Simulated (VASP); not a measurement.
# Bi2Pd3Br (P4/mmm) in VASP: single point with PBE

Aim: the single point of Bi2Pd3Br with PBE.

Everything below comes from runs of VASP 6.6.1. Logs are shortened: lines on timing, memory, paths and dates and some standing lists are left out, and cuts for length are marked.

**1. The cell of the first run**

It takes space group P4/mmm (No. 123, tetragonal). Conventional cell: a = 3.590 Å, b = 3.590 Å, c = 9.974 Å, α = 90.00°, β = 90.00°, γ = 90.00°. Within 3.9 Å of Bi (site symmetry 4mm) lie 8 Pd at 2.94 to 3.05 Å and 1 Br at 3.29 Å and 5 Bi at 3.39 to 3.59 Å. Pd (site symmetry 4mm) has 4 Bi at 2.94 Å and 4 Br at 3.12 Å and 6 Pd at 3.18 to 3.61 Å within 3.9 Å. Within 4.0 Å of Pd (site symmetry 4/mmm) lie 8 Bi at 3.05 Å and 6 Pd at 3.18 to 3.59 Å. Within 4.1 Å of Br (site symmetry 4/mmm) lie 8 Pd at 3.12 Å and 2 Bi at 3.29 Å and 4 Br at 3.59 Å.

The cell was generated, and may not be a known phase.

**2. Single point, PBE**

Contents of INCAR:

```
PREC = Accurate
ENCUT = 500
EDIFF = 1E-6
ISMEAR = 0
SIGMA = 0.2
LREAL = F
LASPH = T
NELM = 120
ALGO = Normal
ISIF = 2
LWAVE = F
LCHARG = F
GGA = PE
NBANDS = 42
GGA_COMPAT = F
```

Contents of KPOINTS:

```
Automatic mesh
0
Gamma
  4 4 2
```

Contents of POSCAR:

```
Bi2Pd3Br
1.0
    3.5904187618      0.0000000000      0.0000000000
    0.0000000000      3.5904187618      0.0000000000
    0.0000000000      0.0000000000      9.9743033718
Bi Pd Br
2 3 1
Direct
    0.0000000000      0.0000000000      0.3299612997
    0.0000000000      0.0000000000      0.6700387003
    0.5000000000      0.5000000000      0.1811852929
    0.5000000000      0.5000000000      0.5000000000
    0.5000000000      0.5000000000      0.8188147071
    0.0000000000      0.0000000000      0.0000000000
```

Potentials or basis: VASP PAW PBE potentials, release 64 (Bi_d, Pd, Br).

Run with:

```bash
$ cat potpaw_PBE.64/Bi_d/POTCAR potpaw_PBE.64/Pd/POTCAR potpaw_PBE.64/Br/POTCAR > POTCAR
$ mpirun -np 1 vasp_std > vasp.out
```

OUTCAR:

```text
PREC = Accurate
   ENCUT = 500
   EDIFF = 1E-6
   ISMEAR = 0
   LREAL = F
   LASPH = T
   NELM = 120
   ISIF = 2
   GGA = PE

 ion  position               nearest neighbor table
   1  0.000  0.000  0.330-   3 2.94   3 2.94   3 2.94   3 2.94   4 3.05   4 3.05   4 3.05   4 3.05
                             6 3.29   2 3.39
   2  0.000  0.000  0.670-   5 2.94   5 2.94   5 2.94   5 2.94   4 3.05   4 3.05   4 3.05   4 3.05
                             6 3.29   1 3.39
   3  0.500  0.500  0.181-   1 2.94   1 2.94   1 2.94   1 2.94   6 3.12   6 3.12   6 3.12   6 3.12
                             4 3.18
   4  0.500  0.500  0.500-   1 3.05   2 3.05   1 3.05   2 3.05   1 3.05   2 3.05   1 3.05   2 3.05
                             3 3.18   5 3.18
   5  0.500  0.500  0.819-   2 2.94   2 2.94   2 2.94   2 2.94   6 3.12   6 3.12   6 3.12   6 3.12
                             4 3.18
   6  0.000  0.000  0.000-   3 3.12   5 3.12   3 3.12   5 3.12   3 3.12   5 3.12   3 3.12   5 3.12
                             1 3.29   2 3.29

  LATTYP: Found a simple tetragonal cell.
 ALAT       =     3.5904187618
 C/A-ratio  =     2.7780334366

  Lattice vectors:

 A1 = (   3.5904187618,   0.0000000000,   0.0000000000)
 A2 = (   0.0000000000,   3.5904187618,   0.0000000000)
 A3 = (   0.0000000000,   0.0000000000,   9.9743033718)

Analysis of symmetry for initial positions (statically):
=====================================================================
 Subroutine PRICEL returns:
 Original cell was already a primitive cell.

 Routine SETGRP: Setting up the symmetry group for a
 simple tetragonal supercell.

 Subroutine GETGRP returns: Found 16 space group operations
 (whereof 16 operations were pure point group operations)
 out of a pool of 16 trial point group operations.

The static configuration has the point symmetry D_4h.

Analysis of symmetry for dynamics (positions and initial velocities):
=====================================================================
 Subroutine PRICEL returns:
 Original cell was already a primitive cell.

 Routine SETGRP: Setting up the symmetry group for a
 simple tetragonal supercell.

 Subroutine GETGRP returns: Found 16 space group operations
 (whereof 16 operations were pure point group operations)
 out of a pool of 16 trial point group operations.

The dynamic configuration has the point symmetry D_4h.

 Subroutine INISYM returns: Found 16 space group operations
 (whereof 16 operations are pure point group operations),
 and found     1 'primitive' translations

----------------------------------------------------------------------------------------

                                     Primitive cell

  volume of cell :     128.5798

  direct lattice vectors                    reciprocal lattice vectors
     3.590418762  0.000000000  0.000000000     0.278519044  0.000000000  0.000000000
     0.000000000  3.590418762  0.000000000     0.000000000  0.278519044  0.000000000
     0.000000000  0.000000000  9.974303372     0.000000000  0.000000000  0.100257628

  length of vectors
     3.590418762  3.590418762  9.974303372     0.278519044  0.278519044  0.100257628

  position of ions in fractional coordinates (direct lattice)
     0.000000000  0.000000000  0.329961300
     0.000000000  0.000000000  0.670038700
     0.500000000  0.500000000  0.181185293
     0.500000000  0.500000000  0.500000000
     0.500000000  0.500000000  0.818814707
     0.000000000  0.000000000  0.000000000

  ion indices of the primitive-cell ions
   primitive index   ion index
                 1           1
                 2           2
                 3           3
                 4           4
                 5           5
                 6           6

----------------------------------------------------------------------------------------

 KPOINTS: Automatic mesh

Automatic generation of k-mesh.
 Grid dimensions read from file:
 generate k-points for:    4    4    2

 Generating k-lattice:

  Cartesian coordinates                     Fractional coordinates (reciprocal lattice)
     0.069629761  0.000000000  0.000000000     0.250000000  0.000000000  0.000000000
     0.000000000  0.069629761  0.000000000     0.000000000  0.250000000  0.000000000
     0.000000000  0.000000000  0.050128814     0.000000000  0.000000000  0.500000000

  Length of vectors
     0.069629761  0.069629761  0.050128814

  Shift w.r.t. Gamma in fractional coordinates (k-lattice)
     0.000000000  0.000000000  0.000000000

 Subroutine IBZKPT returns following result:
 ===========================================

 Found     12 irreducible k-points:

 Following reciprocal coordinates:
            Coordinates               Weight
  0.000000  0.000000  0.000000      1.000000
  0.250000  0.000000  0.000000      4.000000
  0.500000  0.000000  0.000000      2.000000
  0.250000  0.250000  0.000000      4.000000
  0.500000  0.250000  0.000000      4.000000
  0.500000  0.500000  0.000000      1.000000
  0.000000  0.000000  0.500000      1.000000
  0.250000  0.000000  0.500000      4.000000
  0.500000  0.000000  0.500000      2.000000
  0.250000  0.250000  0.500000      4.000000
  0.500000  0.250000  0.500000      4.000000
  0.500000  0.500000  0.500000      1.000000
   k-points           NKPTS =     12   k-points in BZ     NKDIM =     12   number of bands    NBANDS=     42
   number of dos      NEDOS =    301   number of ions     NIONS =      6
   total plane-waves  NPLWV =  62720
   dimension x,y,z NGX =    28 NGY =   28 NGZ =   80
   dimension x,y,z NGXF=    56 NGYF=   56 NGZF=  160
   ions per type =               2   3   1
   NGX,Y,Z   is equivalent  to a cutoff of  12.96, 12.96, 13.33 a.u.
   NGXF,Y,Z  is equivalent  to a cutoff of  25.93, 25.93, 26.67 a.u.
 SYSTEM =  unknown system
   PREC   = accura    normal or accurate (medium, high low for compatibility)
   ISTART =      0    job   : 0-new  1-cont  2-samecut
   ICHARG =      2    charge: 1-file 2-atom 10-const
   ISPIN  =      1    spin polarized calculation?
   LNONCOLLINEAR =      F non collinear calculations
   LSORBIT =      F    spin-orbit coupling
   LASPH  =      T    aspherical Exc in radial PAW
   ENCUT  =  500.0 eV  36.75 Ry    6.06 a.u.   6.55  6.55 18.19*2*pi/ulx,y,z
   NELM   =    120;   NELMIN=  2; NELMDL= -5     # of ELM steps
   EDIFF  = 0.1E-05   stopping-criterion for ELM
   LREAL  =      F    real-space projection
   EDIFFG = 0.1E-04   stopping-criterion for IOM
   NSW    =      0    number of steps for IOM
   IBRION =     -1    ionic relax: 0-MD 1-quasi-New 2-CG
   NFREE  =      0    steps in history (QN), initial steepest desc. (CG)
   ISIF   =      2    stress and relaxation
   ISYM   =      2    0-nonsym 1-usesym 2-fastsym
   POTIM  = 0.5000    time-step for ionic-motion
   TEBEG  =    0.0;   TEEND  =   0.0 temperature during run
   PSTRESS=    0.0 pullay stress
   NELECT =      67.0000    total number of electrons
   NUPDOWN=      -1.0000    fix difference up-down
   EMIN   =  10.00;   EMAX   =-10.00  energy-range for DOS
   EFERMI =   0.00;   METHOD = LEGACY
   ISMEAR =     0;   SIGMA  =   0.20  broadening in eV -4-tet -1-fermi 0-gaus
   EFERMI_NEDOS =   21; number of points for ismear=-14 and -15
   IALGO  =     38    algorithm
   IMIX   =      4    mixing-type and parameters
     AMIX     =   0.40;   BMIX     =  1.00
     AMIX_MAG =   1.60;   BMIX_MAG =  1.00
  volume/ion in A,a.u.               =      21.43       144.62
  Fermi-wavevector in a.u.,A,eV,Ry     =   1.317373  2.489474 23.612534  1.735472
  Thomas-Fermi vector in A             =   2.447419
   LORBIT       =      0    0 simple, 1 ext, 2 COOP (PROOUT), +10 PAW based schemes
   GGA     = PE    functional components
   LHFCALC =     F    Hartree Fock is set to
   AEXX    =    0.0000 exact exchange contribution
   IVDW    =     0    specifies the selected vdW correction
   LEPSILON=     F    determine dielectric tensor
   LRPA    =     F    only Hartree local field effects (RPA)
 non-spin polarized calculation
 Gauss-broadening in eV      SIGMA  =   0.20
  energy-cutoff  :      500.00
  volume of cell :      128.58
 maximum number of plane-waves:      3301
 NGX is ok and might be reduce to    28

 number of electron      66.9999999 magnetization

 Free energy of the ion-electron system (eV)
  ---------------------------------------------------
  ext. energy  EPLUGINS =         0.00000000
  ---------------------------------------------------
  free energy    TOTEN  =       -25.81147459 eV

  energy without entropy =      -25.74422875  energy(sigma->0) =      -25.77785167

 E-fermi :   7.8774     XC(G=0): -11.2620

 val. band max:        7.7744470379   @ k =   0.5000   0.2500   0.5000
 cond. band min:       7.8884667545   @ k =   0.2500   0.0000   0.5000
 fundamental gap:      0.1140197165
 Fermi energy:         7.8774312887

 k-point     1 :       0.0000    0.0000    0.0000
  band No.  band energies     occupation
      1     -14.9155      2.00000
      2     -14.8837      2.00000
      3     -14.8783      2.00000
      4     -14.8229      2.00000
      5     -14.8229      2.00000
      6     -14.8172      2.00000
[... 34 lines left out ...]
     41      15.4029      0.00000
     42      15.8731      0.00000

 k-point     2 :       0.2500    0.0000    0.0000
  band No.  band energies     occupation
      1     -14.9074      2.00000
      2     -14.8490      2.00000
      3     -14.8453      2.00000
      4     -14.8322      2.00000
      5     -14.8238      2.00000
      6     -14.8110      2.00000
[... 34 lines left out ...]
     41      14.5703      0.00000
     42      15.0384      0.00000

 k-point     3 :       0.5000    0.0000    0.0000
  band No.  band energies     occupation
      1     -14.9036      2.00000
      2     -14.8674      2.00000
      3     -14.8388      2.00000
      4     -14.8285      2.00000
      5     -14.8246      2.00000
      6     -14.7963      2.00000
[... 357 lines left out ...]
      4     -14.8273      2.00000
      5     -14.8184      2.00000
      6     -14.8143      2.00000
[... 34 lines left out ...]
     41      13.5599      0.00000
     42      13.8722      0.00000

 k-point    12 :       0.5000    0.5000    0.5000
  band No.  band energies     occupation
      1     -14.8586      2.00000
      2     -14.8586      2.00000
      3     -14.8540      2.00000
      4     -14.8405      2.00000
      5     -14.8332      2.00000
      6     -14.8257      2.00000
[... 34 lines left out ...]
     41      10.9943      0.00000
     42      11.3506      0.00000

------------------------ aborting loop because EDIFF is reached ----------------------------------------

  FORCE on cell =-STRESS in cart. coord.  units (eV):
  Direction    XX          YY          ZZ          XY          YZ          ZX
  --------------------------------------------------------------------------------------
  -------------------------------------------------------------------------------------
  Total       -0.0368071     -0.0368071     -0.0426803      0.0000000     -0.0000000      0.0000000
  in kB       -0.4586369     -0.4586369     -0.5318209      0.0000000     -0.0000000      0.0000000
  external PRESSURE =      -0.4830316 kB  Pullay stress =       0.0000000 kB

 VOLUME and BASIS-vectors are now :
 -----------------------------------------------------------------------------
  energy-cutoff  :      500.00
  volume of cell :      128.58
      direct lattice vectors                 reciprocal lattice vectors
     3.590418762  0.000000000  0.000000000     0.278519044  0.000000000  0.000000000
     0.000000000  3.590418762  0.000000000     0.000000000  0.278519044  0.000000000
     0.000000000  0.000000000  9.974303372     0.000000000  0.000000000  0.100257628

 POSITION                                       TOTAL-FORCE (eV/Angst)
 -----------------------------------------------------------------------------------
      0.00000      0.00000      3.29113         0.000000      0.000000     -0.001587
      0.00000      0.00000      6.68317        -0.000000      0.000000      0.001587
      1.79521      1.79521      1.80720         0.000000      0.000000     -0.002555
      1.79521      1.79521      4.98715        -0.000000      0.000000      0.000000
      1.79521      1.79521      8.16711         0.000000     -0.000000      0.002555
      0.00000      0.00000      0.00000        -0.000000      0.000000      0.000000
 -----------------------------------------------------------------------------------
    total drift:                                0.000000      0.000000      0.000000

  FREE ENERGIE OF THE ION-ELECTRON SYSTEM (eV)
  ---------------------------------------------------
  free  energy   TOTEN  =       -25.8114745886 eV

  energy  without entropy=      -25.7442287487  energy(sigma->0) =      -25.77785167
```

It took 76 s on 1 thread of Intel Xeon (Emerald Rapids), shared host; peak memory 0.27 GiB.

What came out:

- Free energy: -25.8115 eV
- Pressure: 0.0 GPa
- Band gap on the k mesh: zero (an odd number of electrons rules out a gap without spin polarisation)

Forces on the atoms (eV/Å):
```
Bi   0.000  0.000 -0.002
Bi   0.000  0.000  0.002
Pd   0.000  0.000 -0.003
Pd   0.000  0.000  0.000
Pd   0.000  0.000  0.003
Br   0.000  0.000  0.000
```

Levels at points of the mesh, in eV from the Fermi level:
```
           k point  band 30  band 31  band 32  band 33  band 34  band 35  band 36  band 37
(0.00, 0.00, 0.00)    -1.48    -1.48    -0.92     1.02     1.65     1.96     1.96     3.26
(0.50, 0.00, 0.00)    -1.36    -1.22    -1.16    -1.06    -0.91     2.68     3.03     3.07
(0.50, 0.50, 0.00)    -1.23    -0.76    -0.27    -0.27     0.16     0.16     1.12     1.86
(0.00, 0.00, 0.50)    -1.10    -1.10    -0.79    -0.40     1.67     1.67     3.27     3.30
(0.50, 0.00, 0.50)    -1.35    -1.19    -1.16    -0.94     0.28     1.35     1.89     4.28
(0.50, 0.50, 0.50)    -1.16    -1.16    -1.12    -0.67     1.17     1.24     1.24     1.43
```

Caveat: the k points lie up to 0.44 Å⁻¹ apart, too coarse for converged energies and pressures of a metal; spin-orbit coupling is left out, which moves the levels of the heavy elements.

The gap in the log of VASP goes by the Fermi energy; the results here count the filled bands.